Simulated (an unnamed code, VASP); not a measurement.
**Two plane-wave programs on SiO2**

```
Si O
1.0
     4.97090    0.00000    0.00000
     0.00000    4.97090    0.00000
     0.00000    0.00000    6.92780
Si O
4 8
Direct
  0.30547 0.30547 0.00000
  0.19453 0.80547 0.25000
  0.69453 0.69453 0.50000
  0.80547 0.19453 0.75000
  0.23646 0.11679 0.18522
  0.38321 0.73646 0.43522
  0.76354 0.88321 0.68522
  0.61679 0.26354 0.93522
  0.73646 0.38321 0.56478
  0.88321 0.76354 0.31478
  0.26354 0.61679 0.06478
  0.11679 0.23646 0.81478
```

Alike in both runs: functional PBE; k mesh 5 × 5 × 4; occupations fermi-dirac, width 0.02 eV; no spin polarisation.

The unnamed code relaxed the structure, and its values are those at the end. VASP's run is a single point on that final structure, the one shown.

```csv
,VASP,unnamed code
version,VASP 6.6.1,unnamed code
potentials or method,"VASP PAW PBE potentials, release 64 (Si, O)","plane-wave PAW, scalar-relativistic"
plane-wave cutoff (eV),520,420
valence electrons in the cell,64,64
```

```tsv
	VASP	unnamed code	unnamed code less VASP
gap on the k mesh at the Fermi level (eV)	5.62	5.62	0.000
pressure (GPa)	1.4	1.2	-0.12
rms of the force components (eV/Å)	0.009	0.010	+0.0008
```

The unnamed code's warnings: stress scf threshold loose.

Cost of the runs:

- unnamed code: 31 s of wall time on 1 thread of an Intel Xeon Platinum 8488C (Sapphire Rapids), started by `dft run input.yaml --threads 1 --pin off --max-ram 3072MiB --backend cpu --events-out ev --progress --plain --runs-dir out`.

Each run was timed once on a shared host, so it is rough. The unnamed code's time covers its whole relaxation, of 5 steps. The unnamed code was a development build. These times show the scale of the cost.
